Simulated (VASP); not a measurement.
# CdBr (Fm-3m) in VASP: notebook

Aim: see how the results for CdBr move with the level of theory and the settings. Levels: PBE0, PBE. Tasks: single point.

Program: VASP 6.6.1. These are calculated values, not measurements. Logs are shortened: lines on timing, memory, paths and dates and some standing lists are left out, and cuts for length are marked.

**1. The cell of the first run**

Symmetry: Fm-3m, No. 225, cubic system. The conventional cell has a = 6.145 Å, b = 6.145 Å, c = 6.145 Å, α = 90.00°, β = 90.00°, γ = 90.00°. Cd (site symmetry m-3m) has 6 Br at 3.07 Å within 4.0 Å. Within 4.0 Å of Br (site symmetry m-3m) lie 6 Cd at 3.07 Å.

**2. Single point, PBE0**

POSCAR reads:

```
CdBr
1.0
    0.0000000000      3.0723910300      3.0723910300
    3.0723910300      0.0000000000      3.0723910300
    3.0723910300      3.0723910300      0.0000000000
Cd Br
1 1
Direct
    0.0000000000      0.0000000000      0.0000000000
    0.5000000000      0.5000000000      0.5000000000
```

INCAR.step1 reads:

```
PREC     = Accurate       # precision mode
ENCUT    = 520            # plane-wave cutoff, eV
EDIFF    = 1E-5           # SCF threshold, eV
ISMEAR   = -1             # smearing method
SIGMA    = 0.1            # smearing width, eV
LREAL    = F              # projectors in reciprocal space
LASPH    = T              # aspherical terms in the spheres
NELM     = 100            # most SCF steps
ALGO     = Normal         # electronic algorithm
ISIF     = 2              # what is computed and relaxed
LWAVE    = T              # write WAVECAR
LCHARG   = F              # write CHGCAR
NBANDS   = 16             # bands
GGA      = PE             # functional
```

INCAR.step2 reads:

```
PREC     = Accurate       # precision mode
ENCUT    = 520            # plane-wave cutoff, eV
EDIFF    = 1E-6           # SCF threshold, eV
ISMEAR   = -1             # smearing method
SIGMA    = 0.1            # smearing width, eV
LREAL    = F              # projectors in reciprocal space
LASPH    = T              # aspherical terms in the spheres
NELM     = 100            # most SCF steps
ALGO     = Normal         # electronic algorithm
ISIF     = 2              # what is computed and relaxed
LWAVE    = F              # write WAVECAR
LCHARG   = F              # write CHGCAR
GGA      = PE             # functional
LHFCALC  = T              # exact exchange
AEXX     = 0.25           # exact-exchange fraction
PRECFOCK = Normal       
NBANDS   = 16             # bands
ISTART   = 1
```

KPOINTS reads:

```
Automatic mesh
0
Gamma
  4 4 4
```

Potentials or basis: VASP PAW PBE potentials, release 64 (Cd, Br).

Started as:

```sh
> cat potpaw_PBE.64/Cd/POTCAR potpaw_PBE.64/Br/POTCAR > POTCAR
> cp INCAR.step1 INCAR
> mpirun -np 1 vasp_std > vasp.out
> cp INCAR.step2 INCAR
> mpirun -np 1 vasp_std > vasp.out
```

OUTCAR:

```text
PREC = Accurate
   ENCUT = 520
   EDIFF = 1E-6
   ISMEAR = -1
   LREAL = F
   LASPH = T
   NELM = 100
   ISIF = 2
   GGA = PE
   LHFCALC = T
   AEXX = 0.25
   PRECFOCK = Normal
   ISTART = 1

 ion  position               nearest neighbor table
   1  0.000  0.000  0.000-   2 3.07   2 3.07   2 3.07   2 3.07   2 3.07   2 3.07
   2  0.500  0.500  0.500-   1 3.07   1 3.07   1 3.07   1 3.07   1 3.07   1 3.07

  LATTYP: Found a face centered cubic cell.
 ALAT       =     6.1447820600

  Lattice vectors:

 A1 = (   0.0000000000,   3.0723910300,   3.0723910300)
 A2 = (   3.0723910300,   0.0000000000,   3.0723910300)
 A3 = (   3.0723910300,   3.0723910300,   0.0000000000)

Analysis of symmetry for initial positions (statically):
=====================================================================
 Subroutine PRICEL returns:
 Original cell was already a primitive cell.

 Routine SETGRP: Setting up the symmetry group for a
 face centered cubic supercell.

 Subroutine GETGRP returns: Found 48 space group operations
 (whereof 48 operations were pure point group operations)
 out of a pool of 48 trial point group operations.

The static configuration has the point symmetry O_h .

Analysis of symmetry for dynamics (positions and initial velocities):
=====================================================================
 Subroutine PRICEL returns:
 Original cell was already a primitive cell.

 Routine SETGRP: Setting up the symmetry group for a
 face centered cubic supercell.

 Subroutine GETGRP returns: Found 48 space group operations
 (whereof 48 operations were pure point group operations)
 out of a pool of 48 trial point group operations.

The dynamic configuration has the point symmetry O_h .

 Subroutine INISYM returns: Found 48 space group operations
 (whereof 48 operations are pure point group operations),
 and found     1 'primitive' translations

----------------------------------------------------------------------------------------

                                     Primitive cell

  volume of cell :      58.0042

  direct lattice vectors                    reciprocal lattice vectors
     0.000000000  3.072391030  3.072391030    -0.162739702  0.162739702  0.162739702
     3.072391030  0.000000000  3.072391030     0.162739702 -0.162739702  0.162739702
     3.072391030  3.072391030  0.000000000     0.162739702  0.162739702 -0.162739702

  length of vectors
     4.345017064  4.345017064  4.345017064     0.281873432  0.281873432  0.281873432

  position of ions in fractional coordinates (direct lattice)
     0.000000000  0.000000000  0.000000000
     0.500000000  0.500000000  0.500000000

  ion indices of the primitive-cell ions
   primitive index   ion index
                 1           1
                 2           2

----------------------------------------------------------------------------------------

 KPOINTS: Automatic mesh

Automatic generation of k-mesh.
 Grid dimensions read from file:
 generate k-points for:    4    4    4

 Generating k-lattice:

  Cartesian coordinates                     Fractional coordinates (reciprocal lattice)
    -0.040684925  0.040684925  0.040684925     0.250000000  0.000000000  0.000000000
     0.040684925 -0.040684925  0.040684925     0.000000000  0.250000000  0.000000000
     0.040684925  0.040684925 -0.040684925     0.000000000  0.000000000  0.250000000

  Length of vectors
     0.070468358  0.070468358  0.070468358

  Shift w.r.t. Gamma in fractional coordinates (k-lattice)
     0.000000000  0.000000000  0.000000000

 Subroutine IBZKPT returns following result:
 ===========================================

 Found      8 irreducible k-points:

 Following reciprocal coordinates:
            Coordinates               Weight
  0.000000  0.000000  0.000000      1.000000
  0.250000  0.000000  0.000000      8.000000
  0.500000  0.000000  0.000000      4.000000
  0.250000  0.250000  0.000000      6.000000
  0.500000  0.250000  0.000000     24.000000
 -0.250000  0.250000  0.000000     12.000000
  0.500000  0.500000  0.000000      3.000000
 -0.250000  0.500000  0.250000      6.000000
   k-points           NKPTS =      8   k-points in BZ     NKDIM =     64   number of bands    NBANDS=     16
   number of dos      NEDOS =    301   number of ions     NIONS =      2
   total plane-waves  NPLWV =  32768
   dimension x,y,z NGX =    32 NGY =   32 NGZ =   32
   dimension x,y,z NGXF=    64 NGYF=   64 NGZF=   64
   ions per type =               1   1
   NGX,Y,Z   is equivalent  to a cutoff of  12.24, 12.24, 12.24 a.u.
   NGXF,Y,Z  is equivalent  to a cutoff of  24.49, 24.49, 24.49 a.u.
 SYSTEM =  unknown system
   PREC   = accura    normal or accurate (medium, high low for compatibility)
   ISTART =      1    job   : 0-new  1-cont  2-samecut
   ICHARG =      0    charge: 1-file 2-atom 10-const
   ISPIN  =      1    spin polarized calculation?
   LNONCOLLINEAR =      F non collinear calculations
   LSORBIT =      F    spin-orbit coupling
   LASPH  =      T    aspherical Exc in radial PAW
   ENCUT  =  520.0 eV  38.22 Ry    6.18 a.u.   8.08  8.08  8.08*2*pi/ulx,y,z
   NELM   =    100;   NELMIN=  2; NELMDL=  0     # of ELM steps
   EDIFF  = 0.1E-05   stopping-criterion for ELM
   LREAL  =      F    real-space projection
   EDIFFG = 0.1E-04   stopping-criterion for IOM
   NSW    =      0    number of steps for IOM
   IBRION =     -1    ionic relax: 0-MD 1-quasi-New 2-CG
   NFREE  =      0    steps in history (QN), initial steepest desc. (CG)
   ISIF   =      2    stress and relaxation
   ISYM   =      3    0-nonsym 1-usesym 2-fastsym
   POTIM  = 0.5000    time-step for ionic-motion
   TEBEG  =    0.0;   TEEND  =   0.0 temperature during run
   PSTRESS=    0.0 pullay stress
   NELECT =      19.0000    total number of electrons
   NUPDOWN=      -1.0000    fix difference up-down
   EMIN   =  10.00;   EMAX   =-10.00  energy-range for DOS
   EFERMI =   0.00;   METHOD = LEGACY
   ISMEAR =    -1;   SIGMA  =   0.10  broadening in eV -4-tet -1-fermi 0-gaus
   EFERMI_NEDOS =   21; number of points for ismear=-14 and -15
   IALGO  =     38    algorithm
   IMIX   =      1    mixing-type and parameters
     AMIX     =   0.40;   BMIX     =  1.00
     AMIX_MAG =   1.60;   BMIX_MAG =  1.00
  volume/ion in A,a.u.               =      29.00       195.72
  Fermi-wavevector in a.u.,A,eV,Ry     =   1.128512  2.132579 17.327557  1.273540
  Thomas-Fermi vector in A             =   2.265202
   LORBIT       =      0    0 simple, 1 ext, 2 COOP (PROOUT), +10 PAW based schemes
   GGA     = PE    functional components
   LHFCALC =     T    Hartree Fock is set to
   PRECFOCK=normal    Normal, Fast or Accurate (Low or Medium for compatibility)
   ENCUT4O =  -1.0   cutoff for four orbital integrals eV
   NKREDX  =     1    reduce k-point grid by
   NKREDY  =     1    reduce k-point grid by
   NKREDZ  =     1    reduce k-point grid by
   AEXX    =    0.2500 exact exchange contribution
   HFSCREEN=    0.0000 screening length (either q_TF or 0.3 A-1)
   HFSCREENC=   0.0000 screening length for correlation (either q_TF or 0.3 A-1)
   ENCUTFOCK=  -1.0 apply spherical cutoff to Coloumb kernel
   IVDW    =     0    specifies the selected vdW correction
   LEPSILON=     F    determine dielectric tensor
   LRPA    =     F    only Hartree local field effects (RPA)
 non-spin polarized calculation
  energy-cutoff  :      520.00
  volume of cell :       58.00
 maximum number of plane-waves:      1588
  NGX = 28; NGY = 28; NGZ = 28

 number of electron      19.0000006 magnetization

 Free energy of the ion-electron system (eV)
  ---------------------------------------------------
  ext. energy  EPLUGINS =         0.00000000
  ---------------------------------------------------
  free energy    TOTEN  =        -4.04314704 eV

  energy without entropy =       -3.98965325  energy(sigma->0) =       -4.01640015

 E-fermi :   2.1710     XC(G=0):  -7.1256

 val. band max:        2.1400144791   @ k =   0.5000   0.2500   0.0000
 cond. band min:       2.5321657724   @ k =  -0.2500   0.5000   0.2500
 fundamental gap:      0.3921512933
 Fermi energy:         2.1710321184

 k-point     1 :       0.0000    0.0000    0.0000
  band No.  band energies     occupation
      1     -16.3187      2.00000
      2      -8.6770      2.00000
      3      -8.6770      2.00000
      4      -8.6551      2.00000
      5      -8.6551      2.00000
      6      -8.6551      2.00000
[... 8 lines left out ...]
     15      10.5998      0.00000
     16      10.5998      0.00000

 k-point     2 :       0.2500    0.0000    0.0000
  band No.  band energies     occupation
      1     -16.1746      2.00000
      2      -8.7522      2.00000
      3      -8.7522      2.00000
      4      -8.6751      2.00000
      5      -8.6201      2.00000
      6      -8.6201      2.00000
[... 8 lines left out ...]
     15      11.3640      0.00000
     16      11.3640      0.00000

 k-point     3 :       0.5000    0.0000    0.0000
  band No.  band energies     occupation
      1     -16.0212      2.00000
      2      -8.8266      2.00000
      3      -8.8266      2.00000
      4      -8.7133      2.00000
      5      -8.5829      2.00000
      6      -8.5829      2.00000
[... 8 lines left out ...]
     15      13.7912      0.00000
     16      13.7912      0.00000

 k-point     4 :       0.2500    0.2500    0.0000
  band No.  band energies     occupation
      1     -16.1463      2.00000
      2      -8.7491      2.00000
      3      -8.6811      2.00000
      4      -8.6564      2.00000
      5      -8.6126      2.00000
      6      -8.6126      2.00000
[... 8 lines left out ...]
     15      13.2730      0.00000
     16      14.0305      0.00000

 k-point     5 :       0.5000    0.2500    0.0000
  band No.  band energies     occupation
      1     -16.0153      2.00000
      2      -8.7328      2.00000
      3      -8.7007      2.00000
      4      -8.6616      2.00000
      5      -8.5865      2.00000
      6      -8.5714      2.00000
[... 8 lines left out ...]
     15      14.2629      0.00000
     16      14.3504      0.00000

 k-point     6 :      -0.2500    0.2500    0.0000
  band No.  band energies     occupation
      1     -16.0446      2.00000
      2      -8.8046      2.00000
      3      -8.7364      2.00000
      4      -8.6551      2.00000
      5      -8.6008      2.00000
      6      -8.5829      2.00000
[... 8 lines left out ...]
     15      13.1944      0.00000
     16      13.3698      0.00000

 k-point     7 :       0.5000    0.5000    0.0000
  band No.  band energies     occupation
      1     -16.0086      2.00000
      2      -8.7071      2.00000
      3      -8.6357      2.00000
      4      -8.5538      2.00000
      5      -8.5538      2.00000
      6      -8.4867      2.00000
[... 8 lines left out ...]
     15      14.7124      0.00000
     16      15.1379      0.00000

 k-point     8 :      -0.2500    0.5000    0.2500
  band No.  band energies     occupation
      1     -15.9862      2.00000
      2      -8.7501      2.00000
      3      -8.6442      2.00000
      4      -8.6442      2.00000
      5      -8.5537      2.00000
      6      -8.5238      2.00000
[... 8 lines left out ...]
     15      12.1901      0.00000
     16      14.9896      0.00000

------------------------ aborting loop because EDIFF is reached ----------------------------------------

  FORCE on cell =-STRESS in cart. coord.  units (eV):
  Direction    XX          YY          ZZ          XY          YZ          ZX
  --------------------------------------------------------------------------------------
  -------------------------------------------------------------------------------------
  Total        0.2650467      0.2650467      0.2650467      0.0000000      0.0000000      0.0000000
  in kB        7.3210512      7.3210512      7.3210512      0.0000000      0.0000000      0.0000000
  external PRESSURE =       7.3210512 kB  Pullay stress =       0.0000000 kB

 VOLUME and BASIS-vectors are now :
 -----------------------------------------------------------------------------
  energy-cutoff  :      520.00
  volume of cell :       58.00
      direct lattice vectors                 reciprocal lattice vectors
     0.000000000  3.072391030  3.072391030    -0.162739702  0.162739702  0.162739702
     3.072391030  0.000000000  3.072391030     0.162739702 -0.162739702  0.162739702
     3.072391030  3.072391030  0.000000000     0.162739702  0.162739702 -0.162739702

 POSITION                                       TOTAL-FORCE (eV/Angst)
 -----------------------------------------------------------------------------------
      0.00000      0.00000      0.00000        -0.000000      0.000000      0.000000
      3.07239      3.07239      3.07239         0.000000     -0.000000      0.000000
 -----------------------------------------------------------------------------------
    total drift:                                0.000000      0.000000      0.000000

  FREE ENERGIE OF THE ION-ELECTRON SYSTEM (eV)
  ---------------------------------------------------
  free  energy   TOTEN  =        -4.0431470430 eV

  energy  without entropy=       -3.9896532546  energy(sigma->0) =       -4.01640015
```

Wall time 12 min (1 thread of Intel Xeon Platinum 8488C (Sapphire Rapids), shared host); peak memory 0.19 GiB.

What came out:

| Quantity | Value |
| --- | --- |
| Free energy | -4.0431 eV |
| Pressure | 0.7 GPa |
| Band gap on the k mesh | zero (an odd number of electrons rules out a gap without spin polarisation) |

Levels at points of the mesh, in eV from the Fermi level:
| k point | band 6 | band 7 | band 8 | band 9 | band 10 | band 11 | band 12 | band 13 | band 14 | band 15 |
| --- | --- | --- | --- | --- | --- | --- | --- | --- | --- | --- |
| (0.00, 0.00, 0.00) | -10.83 | -4.73 | -4.73 | -4.73 | -3.26 | 7.81 | 7.81 | 7.81 | 8.43 | 8.43 |
| (0.50, 0.00, 0.00) | -10.75 | -7.40 | -4.41 | -4.41 | 1.86 | 2.69 | 4.69 | 4.69 | 9.49 | 11.62 |
| (0.50, 0.50, 0.00) | -10.66 | -6.71 | -5.49 | -5.49 | -2.11 | 4.95 | 6.36 | 7.90 | 7.90 | 12.54 |

Caveat: the k points lie up to 0.44 Å⁻¹ apart, too coarse for converged energies and pressures of a metal; the PAW data sets were made with another functional, which shifts forces and pressure a little; an odd number of electrons without spin polarisation forces a metal; a magnetic or distorted state may lie lower.

**3. Single point, PBE0**

POSCAR is that of step 2.

INCAR.step1 reads:

```
SYSTEM = CdBr
PREC = Accurate
ENCUT = 520
EDIFF = 1E-5
ISMEAR = -1
SIGMA = 0.1
LREAL = .False.
LASPH = .True.
NELM = 80
ALGO = Normal
ISIF = 2
LWAVE = .True.
LCHARG = .False.
NBANDS = 16
GGA = PE
```

INCAR.step2 reads:

```
SYSTEM = CdBr
PREC = Accurate
ENCUT = 520
EDIFF = 1E-6
ISMEAR = -1
SIGMA = 0.1
LREAL = .False.
LASPH = .True.
NELM = 80
ALGO = Normal
ISIF = 2
LWAVE = .False.
LCHARG = .False.
GGA = PE
LHFCALC = .True.
AEXX = 0.25
PRECFOCK = Normal
NBANDS = 16
ISTART = 1
```

KPOINTS reads:

```
Automatic mesh
0
Gamma
  4 4 4
  0 0 0
```

Potentials or basis: VASP PAW PBE potentials, release 64 (Cd, Br).

Started as:

```sh
> cat potpaw_PBE.64/Cd/POTCAR potpaw_PBE.64/Br/POTCAR > POTCAR
> cp INCAR.step1 INCAR
> mpirun -np 1 vasp_std > vasp.out
> cp INCAR.step2 INCAR
> mpirun -np 1 vasp_std > vasp.out
```

Run time: 10 min. Hardware: 1 thread of Intel Xeon Platinum 8488C (Sapphire Rapids), shared host; peak memory 0.19 GiB.

Results (log left out):

```
Free energy            : -4.0431 eV
Pressure               : 0.7 GPa
Band gap on the k mesh : zero (an odd number of electrons rules out a gap without spin polarisation)
```

Levels at points of the mesh, in eV from the Fermi level:
```csv
k point,band 6,band 7,band 8,band 9,band 10,band 11,band 12,band 13,band 14,band 15
"(0.00, 0.00, 0.00)",-10.83,-4.73,-4.73,-4.73,-3.26,7.81,7.81,7.81,8.43,8.43
"(0.50, 0.00, 0.00)",-10.75,-7.40,-4.41,-4.41,1.86,2.69,4.69,4.69,9.49,11.62
"(0.50, 0.50, 0.00)",-10.66,-6.71,-5.49,-5.49,-2.11,4.95,6.36,7.90,7.90,12.54
```

Caveat: the k points lie up to 0.44 Å⁻¹ apart, too coarse for converged energies and pressures of a metal; the PAW data sets were made with another functional, which shifts forces and pressure a little; an odd number of electrons without spin polarisation forces a metal; a magnetic or distorted state may lie lower.

**4. Single point, PBE, non-collinear spin, zero start, spin-orbit coupling**

INCAR reads:

```
PREC = Accurate ; ENCUT = 520
EDIFF = 1E-6 ; ISMEAR = -1
SIGMA = 0.1 ; LREAL = False
LASPH = True ; NELM = 150
ALGO = Normal ; ISIF = 2
LWAVE = False ; LCHARG = True
MAGMOM = 0 0 0 0 0 0 ; LORBIT = 11
LSORBIT = True ; GGA_COMPAT = False
LORBMOM = True ; GGA = PE
LVHAR = True ; NBANDS = 31
```

KPOINTS reads:

```
Automatic mesh
0
Gamma
  9 9 9
```

POSCAR is that of step 3.

Started as:

```sh
> cat potpaw_PBE.64/Cd/POTCAR potpaw_PBE.64/Br/POTCAR > POTCAR
> mpirun -np 1 vasp_ncl > vasp.out
```

Run time: 90 s. Hardware: 1 thread of Intel Xeon Platinum 8488C (Sapphire Rapids), shared host; peak memory 0.36 GiB.

The run converged. Its results:

```
Free energy                                           : -3.1064 eV
Pressure                                              : 1.4 GPa
Net moment                                            : 0.00 μB per cell
Valence electrons inside the program's atomic spheres : Cd 10.23; Br 4.82
```

Moments on the atoms (μB; x, y, z):
```
Cd  0.00 0.00 0.00
Br  0.00 0.00 0.00
```

**5. Single point, PBE, non-collinear spin, zero start, spin-orbit coupling**

INCAR reads:

```
SYSTEM = CdBr
  ALGO = Normal
  EDIFF = 1E-7
  ENCUT = 520
  GGA = PE
  GGA_COMPAT = .FALSE.
  ISIF = 2
  ISMEAR = -1
  LASPH = .TRUE.
  LCHARG = .FALSE.
  LNONCOLLINEAR = .TRUE.
  LORBIT = 11
  LORBMOM = .TRUE.
  LREAL = .FALSE.
  LSORBIT = .TRUE.
  LWAVE = .FALSE.
  MAGMOM = 0 0 0 0 0 0
  NBANDS = 31
  NELM = 150
  PREC = Accurate
  SIGMA = 0.1
```

KPOINTS reads:

```
k-points
0
G
  10 10 10
  0 0 0
```

POSCAR is that of step 4.

Started as:

```sh
> cat potpaw_PBE.64/Cd/POTCAR potpaw_PBE.64/Br/POTCAR > POTCAR
> mpirun -np 1 vasp_ncl > vasp.out
```

Wall time 97 s (1 thread of Intel Xeon Platinum 8488C (Sapphire Rapids), shared host); peak memory 0.38 GiB.

It converged, with:

| Quantity | Value |
| --- | --- |
| Free energy | -3.1067 eV |
| Pressure | 1.4 GPa |
| Net moment | 0.00 μB per cell |
| Valence electrons inside the program's atomic spheres | Cd 10.23; Br 4.82 |

Moments on the atoms (μB; x, y, z):
```
Cd  0.00 0.00 0.00
Br  0.00 0.00 0.00
```

**6. The runs side by side**

```csv
level,spin,k mesh,grid for exact exchange (PRECFOCK),share of exact exchange,pressure (GPa),moment (μB)
PBE0,off,4 × 4 × 4,Normal,0.25,0.7,-
PBE,"non-collinear, zero start, SOC",9 × 9 × 9,-,-,1.4,0.00
PBE,"non-collinear, zero start, SOC",10 × 10 × 10,-,-,1.4,0.00
```

Alike in all rows: task single point; potentials or basis VASP PAW PBE potentials, release 64 (Cd, Br); cell as given; cutoff (eV) 520; smearing fermi-dirac 0.1 eV.

Caveats: some runs use coarse meshes; the PAW data sets were made with another functional, which shifts forces and pressure a little (at least some runs); an odd number of electrons without spin polarisation forces a metal (at least some runs); a magnetic or distorted state may lie lower (at least some runs).

Total energies depend on the potentials used, so only differences within one code and one set of settings carry meaning.

The gap in the log of VASP goes by the Fermi energy; the results here count the filled bands.